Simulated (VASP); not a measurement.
Input of a VASP 6.6.1 run:

INCAR

```
PREC = Accurate
ENCUT = 500
EDIFF = 1E-8
ISMEAR = 0
SIGMA = 0.01
LREAL = F
LASPH = T
NELM = 120
ALGO = Normal
ISIF = 3
LWAVE = F
LCHARG = T
GGA = PS
IBRION = 6
NFREE = 2
POTIM = 0.015
NSW = 1
GGA_COMPAT = F
```

File KPOINTS:

```
Automatic mesh
0
Gamma
  10 10 10
```

The input POSCAR:

```
InP
1.0
    0.0000000000      2.9391977088      2.9391977088
    2.9391977088      0.0000000000      2.9391977088
    2.9391977088      2.9391977088      0.0000000000
In P
1 1
Direct
    0.0000000000      0.0000000000      0.0000000000
    0.2500000000      0.2500000000      0.2500000000
```

Potentials or basis: VASP PAW PBE potentials, release 64 (In_d, P).

Run with:

```bash
$ cat potpaw_PBE.64/In_d/POTCAR potpaw_PBE.64/P/POTCAR > POTCAR
$ mpirun -np 1 vasp_std > vasp.out
```

**Question.** Predict the elastic constants C11, C12, C44.

**Answer.** 94, 53, 43 GPa.

**Question.** Estimate the Voigt bulk modulus.

**Answer.** 67 GPa.

**Question.** Predict the highest phonon frequency at Γ, LO-TO splitting left out.

**Answer.** 295 cm⁻¹.

Clamped-ion elastic tensor (GPa):
```
94 53 53  0  0  0
53 94 53  0  0  0
53 53 94  0  0  0
 0  0  0 68  0  0
 0  0  0  0 68  0
 0  0  0  0  0 68
```

Caveat: the PAW data sets were made with another functional, which shifts forces and pressure a little.

Timing: the PBEsol elastic-constant run behind this (2 atoms in its input) took 28 min on one MPI rank of virtual AMD Turin. The host was shared, so the time is rough.
